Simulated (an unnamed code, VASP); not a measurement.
# One calculation of Hf2Si, two programs

The input INCAR:

```
PREC = Accurate
ENCUT = 520
EDIFF = 1E-6
ISMEAR = 0
SIGMA = 0.1
LREAL = False
LASPH = True
NELM = 60
ALGO = Fast
ISIF = 2
LWAVE = False
LCHARG = True
GGA = PS
LELF = True
LVHAR = True
NBANDS = 33
```

File KPOINTS:

```
regular mesh
0
Gamma
  6 6 4
```

The input POSCAR:

```
Hf2Si
1.0
   -3.2558375624      3.2671089426      2.5817996185
    3.2696721442     -3.3036578502      2.6456923626
    3.2288684760      3.2766887639     -2.6281483337
Hf Si
4 2
Direct
    0.8375838124      0.6477639333      0.5011960718
    0.3444512279      0.8354640466      0.1810520348
    0.1611596586      0.3447014338      0.4963448871
    0.6450144328      0.1585558437      0.8048570565
    0.7609973863      0.7628270325      0.0135526970
    0.2570214359      0.2521287571     -0.0085572422
```

Input for the unnamed code:

```yaml
crystal:
  lattice:
    - [-3.2558375624, 3.2671089426, 2.5817996185]
    - [3.2696721442, -3.3036578502, 2.6456923626]
    - [3.228868476, 3.2766887639, -2.6281483337]
  atoms:
    - { symbol: Hf, position: [0.8375838124, 0.6477639333, 0.5011960718] }
    - { symbol: Hf, position: [0.3444512279, 0.8354640466, 0.1810520348] }
    - { symbol: Hf, position: [0.1611596586, 0.3447014338, 0.4963448871] }
    - { symbol: Hf, position: [0.6450144328, 0.1585558437, 0.8048570565] }
    - { symbol: Si, position: [0.7609973863, 0.7628270325, 0.013552697] }
    - { symbol: Si, position: [0.2570214359, 0.2521287571, -0.0085572422] }
basis:
  ecutwfc: 420
kpoints:
  mp_grid: { grid: [6, 6, 4] }
hamiltonian:
  xc: pbesol
scf:
  occupations: { method: gaussian, width: 0.1 }
output:
  forces: true
  stress: true
  eigenvalues: true
```

Change from the starting cell: kmesh displaced: [6, 6, 4] Gamma-centred.

Alike in both runs: task single point; functional PBEsol; k mesh 6 × 6 × 4; occupations gaussian, width 0.1 eV; no spin polarisation.

```csv
,VASP,unnamed code
version,VASP 6.6.1,unnamed code
potentials or method,"VASP PAW PBE potentials, release 64 (Hf_pv, Si), cutoff 520 eV","scalar-relativistic, plane waves, PAW"
valence electrons in the cell,48,112
```

```csv
,VASP,unnamed code,unnamed code less VASP
gap on the k mesh at the Fermi level (eV),none,none,-
pressure (GPa),-2.6,-2.4,+0.19
"traceless stress, the component that is largest in VASP (GPa)",2.72,2.70,-0.022
rms of the force components (eV/Å),0.389,0.388,-0.0009
```

VASP's potentials were made for PBE, not for PBEsol. Atom by atom the forces differ by 0.005 eV/Å (rms over components). A gap of «none» marks a metal or a gap that the smearing closes. VASP's potentials hold 48 valence electrons a cell and the unnamed code's 112, so a difference there can come from the potentials and not from the codes.

Spin-orbit coupling is off throughout.

How long it took:

|  | unnamed code | VASP |
| --- | --- | --- |
| wall time | 95 s | not given |
| run on | 1 thread | 1 core |
| processor | Intel Xeon at 2.5 GHz (Skylake/Cascade Lake) | Intel Xeon 6975P-C (Granite Rapids) |
| launch command | `dft run input.yaml --threads 1 --pin off --max-ram 2560MiB --backend cpu --events-out ev --progress --plain --runs-dir out` | `mpirun -np 1 vasp_std > vasp.out` |

Each run was timed once on a shared host, so it is rough. A run may also have computed things that aren't shown. The unnamed code was a development build. These times show the scale of the cost.
